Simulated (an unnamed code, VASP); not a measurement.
## GaP in VASP and in the unnamed code

```xyz
2
Lattice="-0.0311 2.7254 2.7254 2.7254 -0.0311 2.7254 2.6943 2.6943 0.0000" Properties=species:S:1:pos:R:3 pbc="T T T"
Ga    0.0000    0.0000   -0.0082
P     1.3472    1.3472    1.3709
```

Change from the starting cell: shear_xy strain -2.3%.

Alike in both runs: task single point; functional r2SCAN; k mesh 8 × 8 × 8; no spin polarisation.

```csv
,VASP,unnamed code
version,VASP 6.6.1,unnamed code
potentials or method,"VASP PAW PBE potentials, release 64 (Ga_d, P)","plane waves, PAW"
plane-wave cutoff (eV),520,500
occupations,"gaussian, width 0.01 eV",fixed
valence electrons in the cell,18,18
```

|  | VASP | unnamed code | unnamed code less VASP |
| --- | --- | --- | --- |
| gap on the k mesh at the Fermi level (eV) | 1.70 | 1.69 | -0.005 |
| pressure (GPa) | 0.0 | 0.0 | +0.07 |
| traceless stress, the component that is largest in VASP (GPa) | 1.68 | 1.67 | -0.006 |

VASP's potentials were made for PBE, not for r2SCAN.
